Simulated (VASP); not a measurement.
# TiC (rocksalt type) (Fm-3m) in VASP: single point with r2SCAN

Aim: the single point of TiC (rocksalt type) with r2SCAN.

All numbers are computed with VASP 6.6.1; they aren't measurements. Logs are shortened: lines on timing, memory, paths and dates and some standing lists are left out, and cuts for length are marked.

## (1) The cell of the first run

The structure is cubic, space group Fm-3m (No. 225). The conventional cell has a = 4.018 Å, b = 4.018 Å, c = 4.018 Å, α = 90.00°, β = 90.00°, γ = 90.00°. Within 2.7 Å of Ti (site symmetry m-3m) lie 6 C at 2.01 Å. Within 2.7 Å of C (site symmetry m-3m) lie 6 Ti at 2.01 Å.

## (2) Single point, r2SCAN (8.11 Å³/atom)

Input file POSCAR:

```
TiC
1.0
    0.0000000000      2.0087984892      2.0087984892
    2.0087984892      0.0000000000      2.0087984892
    2.0087984892      2.0087984892      0.0000000000
Ti C
1 1
Direct
    0.0000000000      0.0000000000      0.0000000000
    0.5000000000      0.5000000000      0.5000000000
```

Input file INCAR.step1:

```
ALGO = Normal
EDIFF = 1E-5
ENCUT = 660
GGA = PE
GGA_COMPAT = F
ISMEAR = -1
LASPH = T
LCHARG = F
LREAL = F
LWAVE = T
NBANDS = 15
NELM = 120
PREC = Accurate
SIGMA = 0.1
```

Input file INCAR.step2:

```
ALGO = Normal
EDIFF = 1E-6
ENCUT = 660
GGA_COMPAT = F
ISIF = 2
ISMEAR = -1
ISTART = 1
LASPH = T
LCHARG = F
LMIXTAU = T
LREAL = F
LWAVE = F
METAGGA = R2SCAN
NBANDS = 15
NELM = 120
PREC = Accurate
SIGMA = 0.1
```

Input file KPOINTS:

```
k-points
0
Gamma
  15 15 15
```

Potentials or basis: VASP PAW PBE potentials, release 64 (Ti_sv, C).

On the command line:

```bash
> cat potpaw_PBE.64/Ti_sv/POTCAR potpaw_PBE.64/C/POTCAR > POTCAR
> cp INCAR.step1 INCAR
> mpirun -np 1 vasp_std > vasp.out
> cp INCAR.step2 INCAR
> mpirun -np 1 vasp_std > vasp.out
```

OUTCAR:

```text
EDIFF = 1E-6
   ENCUT = 660
   ISIF = 2
   ISMEAR = -1
   ISTART = 1
   LASPH = T
   LREAL = F
   METAGGA = R2SCAN
   NELM = 120
   PREC = Accurate

 ion  position               nearest neighbor table
   1  0.000  0.000  0.000-   2 2.01   2 2.01   2 2.01   2 2.01   2 2.01   2 2.01
   2  0.500  0.500  0.500-   1 2.01   1 2.01   1 2.01   1 2.01   1 2.01   1 2.01

  LATTYP: Found a face centered cubic cell.
 ALAT       =     4.0175969784

  Lattice vectors:

 A1 = (   0.0000000000,   2.0087984892,   2.0087984892)
 A2 = (   2.0087984892,   0.0000000000,   2.0087984892)
 A3 = (   2.0087984892,   2.0087984892,   0.0000000000)

Analysis of symmetry for initial positions (statically):
=====================================================================
 Subroutine PRICEL returns:
 Original cell was already a primitive cell.

 Routine SETGRP: Setting up the symmetry group for a
 face centered cubic supercell.

 Subroutine GETGRP returns: Found 48 space group operations
 (whereof 48 operations were pure point group operations)
 out of a pool of 48 trial point group operations.

The static configuration has the point symmetry O_h .

Analysis of symmetry for dynamics (positions and initial velocities):
=====================================================================
 Subroutine PRICEL returns:
 Original cell was already a primitive cell.

 Routine SETGRP: Setting up the symmetry group for a
 face centered cubic supercell.

 Subroutine GETGRP returns: Found 48 space group operations
 (whereof 48 operations were pure point group operations)
 out of a pool of 48 trial point group operations.

The dynamic configuration has the point symmetry O_h .

 Subroutine INISYM returns: Found 48 space group operations
 (whereof 48 operations are pure point group operations),
 and found     1 'primitive' translations

----------------------------------------------------------------------------------------

                                     Primitive cell

  volume of cell :      16.2121

  direct lattice vectors                    reciprocal lattice vectors
     0.000000000  2.008798489  2.008798489    -0.248905006  0.248905006  0.248905006
     2.008798489  0.000000000  2.008798489     0.248905006 -0.248905006  0.248905006
     2.008798489  2.008798489  0.000000000     0.248905006  0.248905006 -0.248905006

  length of vectors
     2.840870068  2.840870068  2.840870068     0.431116117  0.431116117  0.431116117

  position of ions in fractional coordinates (direct lattice)
     0.000000000  0.000000000  0.000000000
     0.500000000  0.500000000  0.500000000

  ion indices of the primitive-cell ions
   primitive index   ion index
                 1           1
                 2           2

----------------------------------------------------------------------------------------

 KPOINTS: k-points

Automatic generation of k-mesh.
 Grid dimensions read from file:
 generate k-points for:   15   15   15

 Generating k-lattice:

  Cartesian coordinates                     Fractional coordinates (reciprocal lattice)
    -0.016593667  0.016593667  0.016593667     0.066666667  0.000000000  0.000000000
     0.016593667 -0.016593667  0.016593667     0.000000000  0.066666667  0.000000000
     0.016593667  0.016593667 -0.016593667     0.000000000  0.000000000  0.066666667

  Length of vectors
     0.028741074  0.028741074  0.028741074

  Shift w.r.t. Gamma in fractional coordinates (k-lattice)
     0.000000000  0.000000000  0.000000000

 Subroutine IBZKPT returns following result:
 ===========================================

 Found    120 irreducible k-points:

 Following reciprocal coordinates:
            Coordinates               Weight
  0.000000  0.000000  0.000000      1.000000
  0.066667  0.000000  0.000000      8.000000
  0.133333  0.000000  0.000000      8.000000
  0.200000  0.000000  0.000000      8.000000
  0.266667  0.000000  0.000000      8.000000
  0.333333  0.000000  0.000000      8.000000
[... 16 lines left out ...]
  0.133333  0.133333  0.000000      6.000000
  0.200000  0.133333  0.000000     24.000000
 [... further k-points ...]
   k-points           NKPTS =    120   k-points in BZ     NKDIM =    120   number of bands    NBANDS=     15
   number of dos      NEDOS =    301   number of ions     NIONS =      2
   total plane-waves  NPLWV =  13824
   dimension x,y,z NGX =    24 NGY =   24 NGZ =   24
   dimension x,y,z NGXF=    48 NGYF=   48 NGZF=   48
   ions per type =               1   1
   NGX,Y,Z   is equivalent  to a cutoff of  14.04, 14.04, 14.04 a.u.
   NGXF,Y,Z  is equivalent  to a cutoff of  28.09, 28.09, 28.09 a.u.
 SYSTEM =  unknown system
   PREC   = accura    normal or accurate (medium, high low for compatibility)
   ISTART =      1    job   : 0-new  1-cont  2-samecut
   ICHARG =      0    charge: 1-file 2-atom 10-const
   ISPIN  =      1    spin polarized calculation?
   LNONCOLLINEAR =      F non collinear calculations
   LSORBIT =      F    spin-orbit coupling
   LASPH  =      T    aspherical Exc in radial PAW
   ENCUT  =  660.0 eV  48.51 Ry    6.96 a.u.   5.95  5.95  5.95*2*pi/ulx,y,z
   NELM   =    120;   NELMIN=  2; NELMDL=  0     # of ELM steps
   EDIFF  = 0.1E-05   stopping-criterion for ELM
   LREAL  =      F    real-space projection
   EDIFFG = 0.1E-04   stopping-criterion for IOM
   NSW    =      0    number of steps for IOM
   IBRION =     -1    ionic relax: 0-MD 1-quasi-New 2-CG
   NFREE  =      0    steps in history (QN), initial steepest desc. (CG)
   ISIF   =      2    stress and relaxation
   ISYM   =      2    0-nonsym 1-usesym 2-fastsym
   POTIM  = 0.5000    time-step for ionic-motion
   TEBEG  =    0.0;   TEEND  =   0.0 temperature during run
   PSTRESS=    0.0 pullay stress
   NELECT =      16.0000    total number of electrons
   NUPDOWN=      -1.0000    fix difference up-down
   EMIN   =  10.00;   EMAX   =-10.00  energy-range for DOS
   EFERMI =   0.00;   METHOD = LEGACY
   ISMEAR =    -1;   SIGMA  =   0.10  broadening in eV -4-tet -1-fermi 0-gaus
   EFERMI_NEDOS =   21; number of points for ismear=-14 and -15
   IALGO  =     38    algorithm
   IMIX   =      4    mixing-type and parameters
     AMIX     =   0.40;   BMIX     =  1.00
     AMIX_MAG =   1.60;   BMIX_MAG =  1.00
  volume/ion in A,a.u.               =       8.11        54.70
  Fermi-wavevector in a.u.,A,eV,Ry     =   1.629928  3.080118 36.146131  2.656666
  Thomas-Fermi vector in A             =   2.722313
   LORBIT       =      0    0 simple, 1 ext, 2 COOP (PROOUT), +10 PAW based schemes
   METAGGA = R2SCAN    functional components
   LHFCALC =     F    Hartree Fock is set to
   AEXX    =    0.0000 exact exchange contribution
   IVDW    =     0    specifies the selected vdW correction
   LEPSILON=     F    determine dielectric tensor
   LRPA    =     F    only Hartree local field effects (RPA)
 non-spin polarized calculation
  energy-cutoff  :      660.00
  volume of cell :       16.21
 maximum number of plane-waves:       636
   NGX = 11   NGY = 11   NGZ = 11

 number of electron      15.9999999 magnetization

 Free energy of the ion-electron system (eV)
  ---------------------------------------------------
  ext. energy  EPLUGINS =         0.00000000
  ---------------------------------------------------
  free energy    TOTEN  =       -23.88708000 eV

  energy without entropy =      -23.87957296  energy(sigma->0) =      -23.88332648

 E-fermi :  12.3799     XC(G=0): -14.9588

 val. band max:       12.3465741707   @ k =   0.3333   0.2667   0.0000
 cond. band min:      12.4252373926   @ k =   0.4000   0.3333   0.0000
 fundamental gap:      0.0786632219
 Fermi energy:        12.3799227978

 k-point     1 :       0.0000    0.0000    0.0000
  band No.  band energies     occupation
      1     -45.9309      2.00000
      2     -20.7129      2.00000
      3     -20.7129      2.00000
      4     -20.7129      2.00000
      5      -1.8382      2.00000
      6      13.2885      0.00023
      7      13.2885      0.00023
      8      13.2885      0.00023
      9      14.3467      0.00000
     10      14.3467      0.00000
     11      14.3467      0.00000
     12      14.6153      0.00000
     13      14.6153      0.00000
     14      27.3251      0.00000
     15      28.0977      0.00000

 k-point     2 :       0.0667    0.0000    0.0000
  band No.  band energies     occupation
      1     -45.9222      2.00000
      2     -20.7667      2.00000
      3     -20.7170      2.00000
      4     -20.7170      2.00000
      5      -1.6985      2.00000
      6      12.5854      0.22722
      7      12.8608      0.01618
      8      12.8608      0.01618
      9      13.6615      0.00001
     10      13.6615      0.00001
     11      14.8059      0.00000
     12      15.9413      0.00000
     13      15.9413      0.00000
     14      27.4945      0.00000
     15      28.2608      0.00000

 k-point     3 :       0.1333    0.0000    0.0000
  band No.  band energies     occupation
      1     -45.8977      2.00000
      2     -20.9169      2.00000
      3     -20.7285      2.00000
      4     -20.7285      2.00000
      5      -1.2932      2.00000
      6      11.3697      1.99992
      7      11.7076      1.99760
      8      11.7076      1.99760
      9      13.8898      0.00000
     10      13.8898      0.00000
     11      15.3758      0.00000
     12      17.4856      0.00000
     13      17.4856      0.00000
     14      27.7806      0.00000
     15      28.6896      0.00000

 k-point     4 :       0.2000    0.0000    0.0000
  band No.  band energies     occupation
      1     -45.8614      2.00000
      2     -21.1328      2.00000
      3     -20.7453      2.00000
      4     -20.7453      2.00000
      5      -0.6607      2.00000
      6      10.0298      2.00000
      7      10.6477      2.00000
      8      10.6478      2.00000
      9      14.3613      0.00000
     10      14.3613      0.00000
     11      15.8656      0.00000
     12      19.0362      0.00000
     13      19.0363      0.00000
     14      27.4571      0.00000
     15      29.5285      0.00000
[... 307 lines left out ...]
 k-point    22 :      -0.0667    0.0667    0.0000
  band No.  band energies     occupation
      1     -45.9083      2.00000
      2     -20.8399      2.00000
      3     -20.7462      2.00000
      4     -20.7135      2.00000
      5      -1.4721      2.00000
      6      11.8889      1.98537
      7      12.0153      1.94915
      8      12.1847      1.75134
      9      13.4656      0.00004
     10      14.2274      0.00000
     11      15.2824      0.00000
     12      16.1975      0.00000
     13      17.3664      0.00000
     14      27.7480      0.00000
     15      28.4797      0.00000

 k-point    23 :       0.1333    0.1333    0.0000
  band No.  band energies     occupation
      1     -45.8867      2.00000
      2     -20.8993      2.00000
      3     -20.7756      2.00000
      4     -20.7756      2.00000
      5      -1.1442      2.00000
      6      10.2946      2.00000
      7      12.2690      1.50380
      8      12.2690      1.50380
      9      12.5945      0.20945
     10      14.8332      0.00000
     11      16.0613      0.00000
     12      16.0613      0.00000
     13      18.6191      0.00000
     14      28.2524      0.00000
     15      28.8793      0.00000

 k-point    24 :       0.2000    0.1333    0.0000
  band No.  band energies     occupation
      1     -45.8596      2.00000
      2     -21.0381      2.00000
      3     -20.8056      2.00000
      4     -20.7923      2.00000
      5      -0.7200      2.00000
      6       9.3876      2.00000
      7      11.4164      1.99987
      8      11.7787      1.99511
      9      12.8859      0.01261
     10      14.9526      0.00000
     11      16.5290      0.00000
     12      17.0077      0.00000
     13      19.6405      0.00000
     14      28.5913      0.00000
     15      29.2154      0.00000

 [... further k-points ...]
[... 5 lines left out ...]
  --------------------------------------------------------------------------------------
  -------------------------------------------------------------------------------------
  Total        9.3040172      9.3040172      9.3040172     -0.0000000     -0.0000000      0.0000000
  in kB      919.4793313    919.4793313    919.4793313     -0.0000000     -0.0000000      0.0000000
  external PRESSURE =     919.4793313 kB  Pullay stress =       0.0000000 kB

 VOLUME and BASIS-vectors are now :
 -----------------------------------------------------------------------------
  energy-cutoff  :      660.00
  volume of cell :       16.21
      direct lattice vectors                 reciprocal lattice vectors
     0.000000000  2.008798489  2.008798489    -0.248905006  0.248905006  0.248905006
     2.008798489  0.000000000  2.008798489     0.248905006 -0.248905006  0.248905006
     2.008798489  2.008798489  0.000000000     0.248905006  0.248905006 -0.248905006

 POSITION                                       TOTAL-FORCE (eV/Angst)
 -----------------------------------------------------------------------------------
      0.00000      0.00000      0.00000         0.000000     -0.000000      0.000000
      2.00880      2.00880      2.00880        -0.000000      0.000000     -0.000000
 -----------------------------------------------------------------------------------
    total drift:                                0.000000     -0.000000     -0.000000

  FREE ENERGIE OF THE ION-ELECTRON SYSTEM (eV)
  ---------------------------------------------------
  free  energy   TOTEN  =       -23.8870800033 eV

  energy  without entropy=      -23.8795729553  energy(sigma->0) =      -23.88332648
```

It took 72 s on 1 thread of Intel Xeon 8481C, shared host; peak memory 0.18 GiB.

Results:

```
Free energy            : -23.8871 eV
Pressure               : 91.9 GPa
Band gap on the k mesh : zero (bands 8 and 9 overlap by 1.40 eV)
```

Caveat: the cell stands under pressure; the PAW data sets were made with another functional, which shifts forces and pressure a little.

The gap in the log of VASP goes by the Fermi energy; the results here count the filled bands.